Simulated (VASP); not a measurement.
The system is Co.

```
Co
1.0
     2.49377    0.00000    0.00000
    -1.24688    2.15967    0.00000
     0.00000    0.00000    4.03307
Co
2
Cartesian
  0.0000 1.4398 1.0083
  1.2469 0.7199 3.0248
```

| Item | Value |
| --- | --- |
| Program | VASP 6.6.1 |
| Task | relaxation of cell and atoms |
| Functional | PBEsol |
| Potentials or basis | VASP PAW PBE potentials, release 64 (Co) |
| Cutoff | 600 eV |
| k mesh | 21 × 21 × 10 |
| Occupations | gaussian, width 0.1 eV |
| Spin | collinear spin, ferromagnetic start |
| Starting moments | [1.86, 1.86] μB |

At the start: pressure -10.9 GPa; volume 10.86 Å³/atom.

Question: Where does the relaxation end?

Answer: Over 7 steps the energy falls by 19.5 meV/atom and the volume is 10.32 Å³/atom (-5.0 %); space group P6_3/mmc (No. 194, to 0.1 Å) before and after; moment 3.11 μB per cell.

The path:
| step | energy change (eV) | largest force (eV/Å) | pressure (GPa) | volume (Å³) |
| --- | --- | --- | --- | --- |
| 1 | 0.0000 | 0.0000 | -10.92 | 21.72 |
| 2 | 0.0178 | 0.0000 | 16.62 | 19.48 |
| 3 | -0.0389 | 0.0000 | -0.15 | 20.65 |
| 4 | -0.0389 | 0.0000 | 0.11 | 20.63 |
| 5 | -0.0389 | 0.0000 | -0.12 | 20.65 |
| 6 | -0.0390 | 0.0000 | -0.06 | 20.65 |
| 7 | -0.0390 | 0.0000 | 0.02 | 20.64 |

Final structure:
```
Co
1.0
     2.45284    0.00000    0.00000
    -1.22642    2.12422    0.00000
     0.00000    0.00000    3.96083
Co
2
Direct
  0.33333 0.66667 0.25000
  0.66667 0.33333 0.75000
```

Caveat: the PAW data sets were made with another functional, which shifts forces and pressure a little.

The PBEsol cell relaxation behind this (2 atoms in its input) needed 10 min (wall time) on one MPI rank of Intel Xeon Platinum 8488C (Sapphire Rapids). Launch command: `mpirun -np 1 vasp_std > vasp.out`. The host was shared with other jobs, which can slow a run.
